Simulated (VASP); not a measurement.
A run of VASP 6.6.1:

Contents of INCAR:

```
SYSTEM = Na2S
ALGO     = Normal         ! electronic algorithm
EDIFF    = 1E-6           ! SCF threshold, eV
ENCUT    = 500            ! plane-wave cutoff, eV
GGA      = PE             ! functional
GGA_COMPAT= .FALSE.      
ISIF     = 2              ! what is computed and relaxed
ISMEAR   = -1             ! smearing method
IVDW     = 12             ! dispersion correction
LASPH    = .TRUE.         ! aspherical terms in the spheres
LCHARG   = .TRUE.         ! write CHGCAR
LELF     = .TRUE.         ! ELF
LREAL    = .FALSE.        ! projectors in reciprocal space
LVHAR    = .TRUE.       
LWAVE    = .FALSE.        ! write WAVECAR
NBANDS   = 17             ! bands
NELM     = 120            ! most SCF steps
PREC     = Accurate       ! precision mode
SIGMA    = 0.05           ! smearing width, eV
```

File KPOINTS:

```
k-points
0
G
  7 7 7
  0 0 0
```

Contents of POSCAR:

```
Na2S
1.0
    0.0000000000      3.2187686048      3.2187686048
    3.2187686048      0.0000000000      3.2187686048
    3.2187686048      3.2187686048      0.0000000000
S Na
1 2
Direct
    0.0000000000      0.0000000000      0.0000000000
    0.7500000000      0.7500000000      0.7500000000
    0.2500000000      0.2500000000      0.2500000000
```

Potentials or basis: VASP PAW PBE potentials, release 64 (S, Na_pv).

Run with:

```sh
$ cat potpaw_PBE.64/S/POTCAR potpaw_PBE.64/Na_pv/POTCAR > POTCAR
$ mpirun -np 1 vasp_std > vasp.out
```

Hardware: 1 thread of Intel(R) Xeon(R) 6975P-C (Granite Rapids), with other jobs on the host.

Q: Estimate the wall time of this run.

A: It took 13 s on 1 thread of Intel(R) Xeon(R) 6975P-C (Granite Rapids), with other jobs on the host, peak memory 0.2 GiB. Counts: scf iterations 14, k points 20.
